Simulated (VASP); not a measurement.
# Ge in VASP: further runs

Ge is run at these levels: LDA; tasks: electric field gradients.

All numbers are computed with VASP 6.6.1; they aren't measurements. Logs are shortened: lines on timing, memory, paths and dates and some standing lists are left out, and cuts for length are marked.

### 1 The cell of the first run

Symmetry: I4_1/amd, No. 141, tetragonal system. The conventional cell has a = 4.120 Å, b = 4.120 Å, c = 5.658 Å, α = 90.00°, β = 90.00°, γ = 90.00°. Ge (site symmetry -4m2) has 4 Ge at 2.50 Å within 3.3 Å.

### 2 Electric field gradients, LDA (equal xx and yy strain of +3 %)

The input, INCAR:

```
SYSTEM = Ge
ALGO = Normal ; EDIFF = 1E-8
ENCUT = 410 ; GGA_COMPAT = .FALSE.
ISIF = 2 ; ISMEAR = -1
LASPH = .TRUE. ; LCHARG = .FALSE.
LEFG = .TRUE. ; LREAL = .FALSE.
LWAVE = .FALSE. ; NBANDS = 21
NELM = 120 ; PREC = Accurate
SIGMA = 0.05
```

The input, KPOINTS:

```
k-points
0
G
  10 10 10
  0 0 0
```

The input, POSCAR:

```
Ge
1.0
    0.0000000000      2.9136331000      2.8287700000
    2.9136331000      0.0000000000      2.8287700000
    2.9136331000      2.9136331000      0.0000000000
Ge
2
Direct
    0.5000000000      0.5000000000      0.5000000000
    0.7500000000      0.7500000000      0.7500000000
```

Potentials or basis: VASP PAW LDA potentials, release 64 (Ge_d).

On the command line:

```
cat potpaw_LDA.64/Ge_d/POTCAR > POTCAR
mpirun -np 1 vasp_std > vasp.out
```

OUTCAR:

```text
SYSTEM = Ge
   EDIFF = 1E-8
   ENCUT = 410
   ISIF = 2
   ISMEAR = -1
   LASPH = .TRUE.
   LREAL = .FALSE.
   NELM = 120
   PREC = Accurate

 ion  position               nearest neighbor table
   1  0.500  0.500  0.500-   2 2.50   2 2.50   2 2.50   2 2.50
   2  0.750  0.750  0.750-   1 2.50   1 2.50   1 2.50   1 2.50

  LATTYP: Found a body centered tetragonal cell.
 ALAT       =     4.1204994458
 C/A-ratio  =     1.3730228761

  Lattice vectors:

 A1 = (   0.0000000000,  -2.9136331000,  -2.8287700000)
 A2 = (   0.0000000000,   2.9136331000,  -2.8287700000)
 A3 = (   2.9136331000,   0.0000000000,   2.8287700000)

Analysis of symmetry for initial positions (statically):
=====================================================================
 Subroutine PRICEL returns:
 Original cell was already a primitive cell.

 Routine SETGRP: Setting up the symmetry group for a
 body centered tetragonal supercell.

 Subroutine GETGRP returns: Found 16 space group operations
 (whereof  8 operations were pure point group operations)
 out of a pool of 16 trial point group operations.

The static configuration has the point symmetry D_2d.
 The point group associated with its full space group is D_4h.

Analysis of symmetry for dynamics (positions and initial velocities):
=====================================================================
 Subroutine PRICEL returns:
 Original cell was already a primitive cell.

 Routine SETGRP: Setting up the symmetry group for a
 body centered tetragonal supercell.

 Subroutine GETGRP returns: Found 16 space group operations
 (whereof  8 operations were pure point group operations)
 out of a pool of 16 trial point group operations.

The dynamic configuration has the point symmetry D_2d.
 The point group associated with its full space group is D_4h.

 Subroutine INISYM returns: Found 16 space group operations
 (whereof  8 operations are pure point group operations),
 and found     1 'primitive' translations

----------------------------------------------------------------------------------------

                                     Primitive cell

  volume of cell :      48.0283

  direct lattice vectors                    reciprocal lattice vectors
     0.000000000  2.913633100  2.828770000    -0.171607056  0.171607056  0.176755268
     2.913633100  0.000000000  2.828770000     0.171607056 -0.171607056  0.176755268
     2.913633100  2.913633100  0.000000000     0.171607056  0.171607056 -0.176755268

  length of vectors
     4.060935552  4.060935552  4.120499446     0.300233890  0.300233890  0.300233890

  position of ions in fractional coordinates (direct lattice)
     0.500000000  0.500000000  0.500000000
     0.750000000  0.750000000  0.750000000

  ion indices of the primitive-cell ions
   primitive index   ion index
                 1           1
                 2           2

----------------------------------------------------------------------------------------

 KPOINTS: k-points

Automatic generation of k-mesh.
 Grid dimensions read from file:
 generate k-points for:   10   10   10

 Generating k-lattice:

  Cartesian coordinates                     Fractional coordinates (reciprocal lattice)
    -0.017160706  0.017160706  0.017675527     0.100000000  0.000000000  0.000000000
     0.017160706 -0.017160706  0.017675527     0.000000000  0.100000000  0.000000000
     0.017160706  0.017160706 -0.017675527     0.000000000  0.000000000  0.100000000

  Length of vectors
     0.030023389  0.030023389  0.030023389

  Shift w.r.t. Gamma in fractional coordinates (k-lattice)
     0.000000000  0.000000000  0.000000000

 Subroutine IBZKPT returns following result:
 ===========================================

 Found    102 irreducible k-points:

 Following reciprocal coordinates:
            Coordinates               Weight
  0.000000  0.000000  0.000000      1.000000
  0.100000 -0.000000  0.000000      8.000000
  0.200000 -0.000000  0.000000      8.000000
  0.300000 -0.000000  0.000000      8.000000
  0.400000 -0.000000  0.000000      8.000000
  0.500000  0.000000  0.000000      4.000000
[... 16 lines left out ...]
  0.300000  0.300000  0.000000      2.000000
  0.400000  0.300000  0.000000      8.000000
 [... further k-points ...]
   k-points           NKPTS =    102   k-points in BZ     NKDIM =    102   number of bands    NBANDS=     21
   number of dos      NEDOS =    301   number of ions     NIONS =      2
   total plane-waves  NPLWV =  21952
   dimension x,y,z NGX =    28 NGY =   28 NGZ =   28
   dimension x,y,z NGXF=    56 NGYF=   56 NGZF=   56
   ions per type =               2
   NGX,Y,Z   is equivalent  to a cutoff of  11.46, 11.46, 11.30 a.u.
   NGXF,Y,Z  is equivalent  to a cutoff of  22.93, 22.93, 22.59 a.u.
 SYSTEM =  Ge
   PREC   = accura    normal or accurate (medium, high low for compatibility)
   ISTART =      0    job   : 0-new  1-cont  2-samecut
   ICHARG =      2    charge: 1-file 2-atom 10-const
   ISPIN  =      1    spin polarized calculation?
   LNONCOLLINEAR =      F non collinear calculations
   LSORBIT =      F    spin-orbit coupling
   LASPH  =      T    aspherical Exc in radial PAW
   ENCUT  =  410.0 eV  30.13 Ry    5.49 a.u.   6.70  6.70  6.80*2*pi/ulx,y,z
   NELM   =    120;   NELMIN=  2; NELMDL= -5     # of ELM steps
   EDIFF  = 0.1E-07   stopping-criterion for ELM
   LREAL  =      F    real-space projection
   EDIFFG = 0.1E-06   stopping-criterion for IOM
   NSW    =      0    number of steps for IOM
   IBRION =     -1    ionic relax: 0-MD 1-quasi-New 2-CG
   NFREE  =      0    steps in history (QN), initial steepest desc. (CG)
   ISIF   =      2    stress and relaxation
   ISYM   =      2    0-nonsym 1-usesym 2-fastsym
   POTIM  = 0.5000    time-step for ionic-motion
   TEBEG  =    0.0;   TEEND  =   0.0 temperature during run
   PSTRESS=    0.0 pullay stress
   NELECT =      28.0000    total number of electrons
   NUPDOWN=      -1.0000    fix difference up-down
   EMIN   =  10.00;   EMAX   =-10.00  energy-range for DOS
   EFERMI =   0.00;   METHOD = LEGACY
   ISMEAR =    -1;   SIGMA  =   0.05  broadening in eV -4-tet -1-fermi 0-gaus
   EFERMI_NEDOS =   21; number of points for ismear=-14 and -15
   IALGO  =     38    algorithm
   IMIX   =      4    mixing-type and parameters
     AMIX     =   0.40;   BMIX     =  1.00
     AMIX_MAG =   1.60;   BMIX_MAG =  1.00
  volume/ion in A,a.u.               =      24.01       162.06
  Fermi-wavevector in a.u.,A,eV,Ry     =   1.367608  2.584405 25.447689  1.870352
  Thomas-Fermi vector in A             =   2.493646
   LORBIT       =      0    0 simple, 1 ext, 2 COOP (PROOUT), +10 PAW based schemes
   GGA     = CA    functional components
   LHFCALC =     F    Hartree Fock is set to
   AEXX    =    0.0000 exact exchange contribution
   IVDW    =     0    specifies the selected vdW correction
   LEPSILON=     F    determine dielectric tensor
   LRPA    =     F    only Hartree local field effects (RPA)
 non-spin polarized calculation
  energy-cutoff  :      410.00
  volume of cell :       48.03
 maximum number of plane-waves:       925
   NGX = 13   NGY = 13   NGZ = 13

 number of electron      27.9999966 magnetization

 Free energy of the ion-electron system (eV)
  ---------------------------------------------------
  ext. energy  EPLUGINS =         0.00000000
  ---------------------------------------------------
  free energy    TOTEN  =       -10.32983679 eV

  energy without entropy =      -10.32806836  energy(sigma->0) =      -10.32895258

 E-fermi :   4.0752     XC(G=0): -10.0150

 val. band max:        4.0451281387   @ k =   0.5000   0.0000   0.0000
 cond. band min:       4.0948502977   @ k =   0.0000   0.0000   0.0000
 fundamental gap:      0.0497221591
 Fermi energy:         4.0752167563

 k-point     1 :       0.0000    0.0000    0.0000
  band No.  band energies     occupation
      1     -20.6999      2.00000
      2     -20.6942      2.00000
      3     -20.6942      2.00000
      4     -20.6649      2.00000
      5     -20.6632      2.00000
      6     -20.4877      2.00000
[... 13 lines left out ...]
     20      13.2729      0.00000
     21      13.8023      0.00000

 k-point     2 :       0.1000   -0.0000    0.0000
  band No.  band energies     occupation
      1     -20.7032      2.00000
      2     -20.6989      2.00000
      3     -20.6942      2.00000
      4     -20.6579      2.00000
      5     -20.6567      2.00000
      6     -20.4949      2.00000
[... 13 lines left out ...]
     20      12.6362      0.00000
     21      13.0117      0.00000
[... 487 lines left out ...]
      5     -20.5935      2.00000
      6     -20.5713      2.00000
[... 13 lines left out ...]
     20      14.8178      0.00000
     21      15.0308      0.00000

 k-point    24 :       0.4000    0.3000    0.0000
  band No.  band energies     occupation
      1     -20.7218      2.00000
      2     -20.7163      2.00000
      3     -20.6767      2.00000
      4     -20.6099      2.00000
      5     -20.5864      2.00000
      6     -20.5794      2.00000
[... 13 lines left out ...]
     20      15.4362      0.00000
     21      15.5918      0.00000

 [... further k-points ...]
[... 5 lines left out ...]
  --------------------------------------------------------------------------------------
  -------------------------------------------------------------------------------------
  Total       -1.6498628     -1.6498628     -1.0820667      0.0000000      0.0000000      0.0000000
  in kB      -55.0377972    -55.0377972    -36.0966797      0.0000000      0.0000000      0.0000000
  external PRESSURE =     -48.7240914 kB  Pullay stress =       0.0000000 kB

 VOLUME and BASIS-vectors are now :
 -----------------------------------------------------------------------------
  energy-cutoff  :      410.00
  volume of cell :       48.03
      direct lattice vectors                 reciprocal lattice vectors
     0.000000000  2.913633100  2.828770000    -0.171607056  0.171607056  0.176755268
     2.913633100  0.000000000  2.828770000     0.171607056 -0.171607056  0.176755268
     2.913633100  2.913633100  0.000000000     0.171607056  0.171607056 -0.176755268

 POSITION                                       TOTAL-FORCE (eV/Angst)
 -----------------------------------------------------------------------------------
      2.91363      2.91363      2.82877         0.000000      0.000000      0.000000
      4.37045      4.37045      4.24315         0.000000      0.000000      0.000000
 -----------------------------------------------------------------------------------
    total drift:                                0.000000      0.000000      0.000000

  FREE ENERGIE OF THE ION-ELECTRON SYSTEM (eV)
  ---------------------------------------------------
  free  energy   TOTEN  =       -10.3298367864 eV

  energy  without entropy=      -10.3280683637  energy(sigma->0) =      -10.32895258

 Electric field gradients (V/A^2)
---------------------------------------------------------------------
 ion       V_xx      V_yy      V_zz      V_xy      V_xz      V_yz
---------------------------------------------------------------------
   1      -1.170    -1.170     2.340    -0.003    -0.006    -0.006
   2      -1.170    -1.170     2.340    -0.003    -0.006    -0.006
---------------------------------------------------------------------

 Electric field gradients after diagonalization (V/A^2)
 (convention: |V_zz| > |V_xx| > |V_yy|)
----------------------------------------------------------------------
 ion       V_xx      V_yy      V_zz     asymmetry (V_yy - V_xx)/ V_zz
----------------------------------------------------------------------
   1      -1.173    -1.167     2.340       0.002
   2      -1.173    -1.167     2.340       0.002
----------------------------------------------------------------------

           NMR quadrupolar parameters

 Cq : quadrupolar parameter    Cq=e*Q*V_zz/h
 eta: asymmetry parameters     (V_yy - V_xx)/ V_zz
 Q  : nuclear electric quadrupole moment in mb (millibarn)
----------------------------------------------------------------------
 ion       Cq(MHz)       eta       Q (mb)
----------------------------------------------------------------------
   1       0.006       0.002       1.000
   2       0.006       0.002       1.000
----------------------------------------------------------------------
```

Run time: 62 s. Hardware: 1 thread of Intel Xeon (Emerald Rapids), shared host; peak memory 0.17 GiB.

What came out:

| Item | Value |
| --- | --- |
| Free energy | -10.3298 eV |
| Pressure | -4.9 GPa |
| Band gap on the k mesh | zero (bands 14 and 15 overlap by 0.05 eV) |
| Largest electric field gradient by atom | Ge +2.3 V/Å² |

Stress tensor (GPa, compression positive):
```
-5.50  0.00  0.00
 0.00 -5.50  0.00
 0.00  0.00 -3.61
```

Levels at points of the mesh, in eV from the Fermi level:
```csv
k point,band 10,band 11,band 12,band 13,band 14,band 15,band 16,band 17,band 18,band 19
"(0.00, 0.00, 0.00)",-24.55,-12.28,-0.58,0.02,0.02,0.23,2.50,2.64,2.64,6.15
"(0.50, 0.00, 0.00)",-24.52,-10.33,-7.29,-1.35,-1.10,-0.03,3.69,3.87,7.03,10.06
"(0.50, 0.50, 0.00)",-24.52,-8.54,-8.54,-2.91,-2.91,0.68,0.68,9.04,9.04,11.01
"(0.50, 0.00, 0.50)",-24.51,-8.66,-8.66,-2.72,-2.72,0.90,0.90,8.96,8.96,10.86
```

Electric field gradients, principal values (V/Å²):
```
atom   least  middle  greatest (by size)
1 Ge  -1.167  -1.173               2.340
2 Ge  -1.167  -1.173               2.340
```

Caveat: the cell differs from its parent crystal (equal xx and yy strain of +3 %); the cell stands under tension; semilocal functionals underestimate gaps, and a narrow one can read as zero; without QUAD_EFG the Cq values of the log hold for a quadrupole moment of 1 mb, not for the nuclei.

(Part 1 of 3 ends here.)

The gap in the log of VASP goes by the Fermi energy; the results here count the filled bands.